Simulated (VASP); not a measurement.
BaTiO3, 5 atoms in the cell. It takes space group R3m (No. 160, trigonal). The conventional cell has a = 5.655 Å, b = 5.655 Å, c = 6.955 Å, α = 90.00°, β = 90.00°, γ = 120.00°. Ba (site symmetry 3m) has 12 O at 2.79 to 2.89 Å and 8 Ti at 3.37 to 3.59 Å within 3.7 Å. Ti (site symmetry 3m) has 6 O at 1.87 to 2.14 Å within 2.5 Å. Within 2.5 Å of O (site symmetry m) lie 2 Ti at 1.87 to 2.14 Å. 

- Program: VASP 6.6.1
- Task: single point
- Functional: r2SCAN
- Potentials or basis: VASP PAW PBE potentials, release 64 (Ba_sv, Ti_sv, O)
- Cutoff: 520 eV
- k mesh: 6 × 6 × 6
- Occupations: gaussian, width 0.01 eV
- Spin: no spin polarisation
- Hubbard terms: Ti d U = 7.0 eV
- Dipole correction: no
- Further INCAR settings: ALGO = Normal; EDIFF = 1e-07; NBANDS = 28

Potentials or basis: VASP PAW PBE potentials, release 64 (Ba_sv, Ti_sv, O).

Launch:

```bash
$ cat potpaw_PBE.64/Ba_sv/POTCAR potpaw_PBE.64/Ti_sv/POTCAR potpaw_PBE.64/O/POTCAR > POTCAR
$ cp INCAR.step1 INCAR
$ mpirun -np 1 vasp_std > vasp.out
$ cp INCAR.step2 INCAR
$ mpirun -np 1 vasp_std > vasp.out
```

Hardware: 1 thread of Intel(R) Xeon(R) 6975P-C (Granite Rapids), on a shared host.

Problem. How long does it take, and how much memory?

Solution. It took 94 s on 1 thread of Intel(R) Xeon(R) 6975P-C (Granite Rapids), on a shared host, peak memory 0.21 GiB. Counts: k points 32.
